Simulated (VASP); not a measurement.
# Yb (R-3m) in VASP: single point with r2SCAN

Aim: the single point of Yb with r2SCAN.

Everything below comes from runs of VASP 6.6.1. Logs are shortened: lines on timing, memory, paths and dates and some standing lists are left out, and cuts for length are marked.

### 1 The cell of the first run

The typed cell holds 1 atom: a = 3.679 Å, b = 3.679 Å, c = 3.679 Å, α = 59.99°, β = 59.99°, γ = 59.99°.

### 2 Single point, r2SCAN

File POSCAR:

```
Yb
1.0
    0.0004610670      2.6017313583      2.6017313583
    2.6017313583      0.0004610670      2.6017313583
    2.6017313583      2.6017313583      0.0004610670
Yb
1
Direct
    0.0000000000      0.0000000000      0.0000000000
```

File INCAR.step1:

```
PREC     = Accurate       # precision mode
ENCUT    = 520            # plane-wave cutoff, eV
ISMEAR   = -1             # smearing method
SIGMA    = 0.05           # smearing width, eV
LREAL    = F              # projectors in reciprocal space
LASPH    = T              # aspherical terms in the spheres
NELM     = 80             # most SCF steps
NBANDS   = 18             # bands
ISYM     = 0            
GGA      = PE             # functional
ALGO     = Normal         # electronic algorithm
EDIFF    = 1E-4           # SCF threshold, eV
LWAVE    = T              # write WAVECAR
LCHARG   = F              # write CHGCAR
```

File INCAR.step2:

```
PREC     = Accurate       # precision mode
ENCUT    = 520            # plane-wave cutoff, eV
EDIFF    = 1E-6           # SCF threshold, eV
ISMEAR   = -1             # smearing method
SIGMA    = 0.05           # smearing width, eV
LREAL    = F              # projectors in reciprocal space
LASPH    = T              # aspherical terms in the spheres
NELM     = 80             # most SCF steps
ALGO     = Normal         # electronic algorithm
ISIF     = 2              # what is computed and relaxed
LWAVE    = F              # write WAVECAR
LCHARG   = T              # write CHGCAR
METAGGA  = R2SCAN         # meta-GGA
LMIXTAU  = T            
LELF     = T              # ELF
LVHAR    = T            
NBANDS   = 18             # bands
ISYM     = 0            
ISTART   = 1
```

File KPOINTS:

```
Automatic mesh
0
Gamma
  10 10 10
  0.5 0.5 0.5
```

Potentials or basis: VASP PAW PBE potentials, release 64 (Yb).

Run with:

```
$ cat potpaw_PBE.64/Yb/POTCAR > POTCAR
$ cp INCAR.step1 INCAR
$ mpirun -np 1 vasp_std > vasp.out
$ cp INCAR.step2 INCAR
$ mpirun -np 1 vasp_std > vasp.out
```

OUTCAR:

```text
PREC = Accurate
   ENCUT = 520
   EDIFF = 1E-6
   ISMEAR = -1
   LREAL = F
   LASPH = T
   NELM = 80
   ISIF = 2
   METAGGA = R2SCAN
   ISYM = 0
   ISTART = 1

 ion  position               nearest neighbor table
   1  0.000  0.000  0.000-

IMPORTANT INFORMATION: All symmetrisations will be switched off!
NOSYMM: (Re-)initialisation of all symmetry stuff for point group C_1.

----------------------------------------------------------------------------------------

                                     Primitive cell

  volume of cell :      35.2129

  direct lattice vectors                    reciprocal lattice vectors
     0.000461067  2.601731358  2.601731358    -0.192230812  0.192196752  0.192196752
     2.601731358  0.000461067  2.601731358     0.192196752 -0.192230812  0.192196752
     2.601731358  2.601731358  0.000461067     0.192196752  0.192196752 -0.192230812

  length of vectors
     3.679403801  3.679403801  3.679403801     0.332914205  0.332914205  0.332914205

  position of ions in fractional coordinates (direct lattice)
     0.000000000  0.000000000  0.000000000

  ion indices of the primitive-cell ions
   primitive index   ion index
                 1           1

----------------------------------------------------------------------------------------

 KPOINTS: Automatic mesh

Automatic generation of k-mesh.
 Grid dimensions read from file:
 generate k-points for:   10   10   10

 Generating k-lattice:

  Cartesian coordinates                     Fractional coordinates (reciprocal lattice)
    -0.019223081  0.019219675  0.019219675     0.100000000  0.000000000  0.000000000
     0.019219675 -0.019223081  0.019219675     0.000000000  0.100000000  0.000000000
     0.019219675  0.019219675 -0.019223081     0.000000000  0.000000000  0.100000000

  Length of vectors
     0.033291420  0.033291420  0.033291420

  Shift w.r.t. Gamma in fractional coordinates (k-lattice)
     0.500000000  0.500000000  0.500000000

 Subroutine IBZKPT returns following result:
 ===========================================

 Found    500 irreducible k-points:

 Following reciprocal coordinates:
            Coordinates               Weight
  0.050000  0.050000  0.050000      2.000000
  0.150000  0.050000  0.050000      2.000000
  0.050000  0.150000  0.050000      2.000000
  0.050000  0.050000  0.150000      2.000000
  0.250000  0.050000  0.050000      2.000000
  0.050000  0.250000  0.050000      2.000000
[... 16 lines left out ...]
 -0.150000  0.050000  0.050000      2.000000
  0.050000 -0.150000  0.050000      2.000000
 [... further k-points ...]
   k-points           NKPTS =    500   k-points in BZ     NKDIM =    500   number of bands    NBANDS=     18
   number of dos      NEDOS =    301   number of ions     NIONS =      1
   total plane-waves  NPLWV =  21952
   dimension x,y,z NGX =    28 NGY =   28 NGZ =   28
   dimension x,y,z NGXF=    56 NGYF=   56 NGZF=   56
   ions per type =               1
   NGX,Y,Z   is equivalent  to a cutoff of  12.65, 12.65, 12.65 a.u.
   NGXF,Y,Z  is equivalent  to a cutoff of  25.30, 25.30, 25.30 a.u.
 SYSTEM =  unknown system
   PREC   = accura    normal or accurate (medium, high low for compatibility)
   ISTART =      1    job   : 0-new  1-cont  2-samecut
   ICHARG =      0    charge: 1-file 2-atom 10-const
   ISPIN  =      1    spin polarized calculation?
   LNONCOLLINEAR =      F non collinear calculations
   LSORBIT =      F    spin-orbit coupling
   LASPH  =      T    aspherical Exc in radial PAW
   ENCUT  =  520.0 eV  38.22 Ry    6.18 a.u.   6.84  6.84  6.84*2*pi/ulx,y,z
   NELM   =     80;   NELMIN=  2; NELMDL=  0     # of ELM steps
   EDIFF  = 0.1E-05   stopping-criterion for ELM
   LREAL  =      F    real-space projection
   EDIFFG = 0.1E-04   stopping-criterion for IOM
   NSW    =      0    number of steps for IOM
   IBRION =     -1    ionic relax: 0-MD 1-quasi-New 2-CG
   NFREE  =      0    steps in history (QN), initial steepest desc. (CG)
   ISIF   =      2    stress and relaxation
   ISYM   =      0    0-nonsym 1-usesym 2-fastsym
   POTIM  = 0.5000    time-step for ionic-motion
   TEBEG  =    0.0;   TEEND  =   0.0 temperature during run
   PSTRESS=    0.0 pullay stress
   NELECT =      24.0000    total number of electrons
   NUPDOWN=      -1.0000    fix difference up-down
   EMIN   =  10.00;   EMAX   =-10.00  energy-range for DOS
   EFERMI =   0.00;   METHOD = LEGACY
   ISMEAR =    -1;   SIGMA  =   0.05  broadening in eV -4-tet -1-fermi 0-gaus
   EFERMI_NEDOS =   21; number of points for ismear=-14 and -15
   IALGO  =     38    algorithm
   IMIX   =      4    mixing-type and parameters
     AMIX     =   0.40;   BMIX     =  1.00
     AMIX_MAG =   1.60;   BMIX_MAG =  1.00
  volume/ion in A,a.u.               =      35.21       237.63
  Fermi-wavevector in a.u.,A,eV,Ry     =   1.440715  2.722556 28.241048  2.075658
  Thomas-Fermi vector in A             =   2.559428
   LORBIT       =      0    0 simple, 1 ext, 2 COOP (PROOUT), +10 PAW based schemes
   METAGGA = R2SCAN    functional components
   LHFCALC =     F    Hartree Fock is set to
   AEXX    =    0.0000 exact exchange contribution
   IVDW    =     0    specifies the selected vdW correction
   LEPSILON=     F    determine dielectric tensor
   LRPA    =     F    only Hartree local field effects (RPA)
 non-spin polarized calculation
  energy-cutoff  :      520.00
  volume of cell :       35.21
 maximum number of plane-waves:       958
   NGX = 13   NGY = 13   NGZ = 13

 number of electron      24.0000014 magnetization

 Free energy of the ion-electron system (eV)
  ---------------------------------------------------
  ext. energy  EPLUGINS =         0.00000000
  ---------------------------------------------------
  free energy    TOTEN  =       -35.53723901 eV

  energy without entropy =      -35.52489114  energy(sigma->0) =      -35.53106508

 E-fermi :   1.6152     XC(G=0): -10.2298

 val. band max:        1.5889026173   @ k =  -0.2500   0.4500   0.0500
 cond. band min:       1.6845791304   @ k =   0.2500   0.1500  -0.3500
 fundamental gap:      0.0956765131
 Fermi energy:         1.6151875391

 k-point     1 :       0.0500    0.0500    0.0500
  band No.  band energies     occupation
      1     -51.7324      2.00000
      2     -23.2913      2.00000
      3     -23.2826      2.00000
      4     -23.2826      2.00000
      5      -3.7564      2.00000
      6       1.1577      1.99979
[... 10 lines left out ...]
     17       6.9943      0.00000
     18      11.7274      0.00000

 k-point     2 :       0.1500    0.0500    0.0500
  band No.  band energies     occupation
      1     -51.7300      2.00000
      2     -23.3349      2.00000
      3     -23.2951      2.00000
      4     -23.2857      2.00000
      5      -3.4334      2.00000
      6       1.1610      1.99977
[... 10 lines left out ...]
     17       6.9941      0.00000
     18      12.4528      0.00000

 k-point     3 :       0.0500    0.1500    0.0500
  band No.  band energies     occupation
      1     -51.7300      2.00000
      2     -23.3349      2.00000
      3     -23.2951      2.00000
      4     -23.2857      2.00000
      5      -3.4334      2.00000
      6       1.1610      1.99977
[... 10 lines left out ...]
     17       6.9941      0.00000
     18      12.4528      0.00000

 k-point     4 :       0.0500    0.0500    0.1500
  band No.  band energies     occupation
      1     -51.7300      2.00000
      2     -23.3349      2.00000
      3     -23.2951      2.00000
      4     -23.2857      2.00000
      5      -3.4334      2.00000
      6       1.1610      1.99977
[... 10 lines left out ...]
     17       6.9941      0.00000
     18      12.4528      0.00000

 k-point     5 :       0.2500    0.0500    0.0500
  band No.  band energies     occupation
      1     -51.7248      2.00000
      2     -23.4322      2.00000
      3     -23.3111      2.00000
      4     -23.2972      2.00000
      5      -2.6772      2.00000
      6       1.1698      1.99973
[... 10 lines left out ...]
     17       7.1226      0.00000
     18      11.7913      0.00000

 k-point     6 :       0.0500    0.2500    0.0500
  band No.  band energies     occupation
      1     -51.7248      2.00000
      2     -23.4322      2.00000
      3     -23.3111      2.00000
      4     -23.2972      2.00000
      5      -2.6772      2.00000
      6       1.1698      1.99973
[... 10 lines left out ...]
     17       7.1226      0.00000
     18      11.7913      0.00000

 k-point     7 :       0.0500    0.0500    0.2500
  band No.  band energies     occupation
      1     -51.7248      2.00000
      2     -23.4322      2.00000
      3     -23.3111      2.00000
      4     -23.2972      2.00000
      5      -2.6772      2.00000
      6       1.1698      1.99973
[... 10 lines left out ...]
     17       7.1226      0.00000
     18      11.7913      0.00000

 k-point     8 :       0.3500    0.0500    0.0500
  band No.  band energies     occupation
      1     -51.7189      2.00000
      2     -23.5419      2.00000
      3     -23.3265      2.00000
      4     -23.3124      2.00000
      5      -1.6314      2.00000
      6       1.1791      1.99967
[... 10 lines left out ...]
     17       7.7639      0.00000
     18      10.7415      0.00000
[... 229 lines left out ...]
     17       8.2548      0.00000
     18      10.2178      0.00000

 k-point    20 :      -0.2500    0.0500    0.0500
  band No.  band energies     occupation
      1     -51.7208      2.00000
      2     -23.5068      2.00000
      3     -23.3175      2.00000
      4     -23.3116      2.00000
      5      -1.9986      2.00000
      6       1.1773      1.99969
[... 10 lines left out ...]
     17       7.4771      0.00000
     18      11.0544      0.00000

 k-point    21 :       0.0500   -0.2500    0.0500
  band No.  band energies     occupation
      1     -51.7208      2.00000
      2     -23.5068      2.00000
      3     -23.3175      2.00000
      4     -23.3116      2.00000
      5      -1.9986      2.00000
      6       1.1773      1.99969
[... 10 lines left out ...]
     17       7.4771      0.00000
     18      11.0544      0.00000

 k-point    22 :       0.0500    0.0500   -0.2500
  band No.  band energies     occupation
      1     -51.7208      2.00000
      2     -23.5068      2.00000
      3     -23.3175      2.00000
      4     -23.3116      2.00000
      5      -1.9986      2.00000
      6       1.1773      1.99969
[... 10 lines left out ...]
     17       7.4771      0.00000
     18      11.0544      0.00000

 k-point    23 :      -0.1500    0.0500    0.0500
  band No.  band energies     occupation
      1     -51.7267      2.00000
      2     -23.3958      2.00000
      3     -23.3023      2.00000
      4     -23.2965      2.00000
      5      -2.9705      2.00000
      6       1.1663      1.99975
[... 10 lines left out ...]
     17       7.0469      0.00000
     18      12.2050      0.00000

 k-point    24 :       0.0500   -0.1500    0.0500
  band No.  band energies     occupation
      1     -51.7267      2.00000
      2     -23.3958      2.00000
      3     -23.3023      2.00000
      4     -23.2965      2.00000
      5      -2.9705      2.00000
      6       1.1663      1.99975
[... 10 lines left out ...]
     17       7.0469      0.00000
     18      12.2050      0.00000

 [... further k-points ...]
[... 5 lines left out ...]
  --------------------------------------------------------------------------------------
  -------------------------------------------------------------------------------------
  Total       -0.0535199     -0.0534926     -0.0535048     -0.0026886     -0.0026835     -0.0027052
  in kB       -2.4351414     -2.4338963     -2.4344525     -0.1223322     -0.1220969     -0.1230848
  external PRESSURE =      -2.4344967 kB  Pullay stress =       0.0000000 kB

 VOLUME and BASIS-vectors are now :
 -----------------------------------------------------------------------------
  energy-cutoff  :      520.00
  volume of cell :       35.21
      direct lattice vectors                 reciprocal lattice vectors
     0.000461067  2.601731358  2.601731358    -0.192230812  0.192196752  0.192196752
     2.601731358  0.000461067  2.601731358     0.192196752 -0.192230812  0.192196752
     2.601731358  2.601731358  0.000461067     0.192196752  0.192196752 -0.192230812

 POSITION                                       TOTAL-FORCE (eV/Angst)
 -----------------------------------------------------------------------------------
      0.00000      0.00000      0.00000        -0.000003     -0.000004     -0.000003
 -----------------------------------------------------------------------------------
    total drift:                               -0.000003     -0.000004     -0.000003

  FREE ENERGIE OF THE ION-ELECTRON SYSTEM (eV)
  ---------------------------------------------------
  free  energy   TOTEN  =       -35.5372390143 eV

  energy  without entropy=      -35.5248911384  energy(sigma->0) =      -35.53106508
```

It took 32 min on 1 thread of Intel Xeon Platinum 8488C (Sapphire Rapids), shared host; peak memory 0.45 GiB.

Results:

```
Free energy : -35.5372 eV
Pressure    : -0.2 GPa
```

Caveat: the PAW data sets were made with another functional, which shifts forces and pressure a little; spin-orbit coupling is left out, which moves the levels of the heavy elements. Spin polarisation is off, so any magnetic state and its effect on volume and gap are missing.
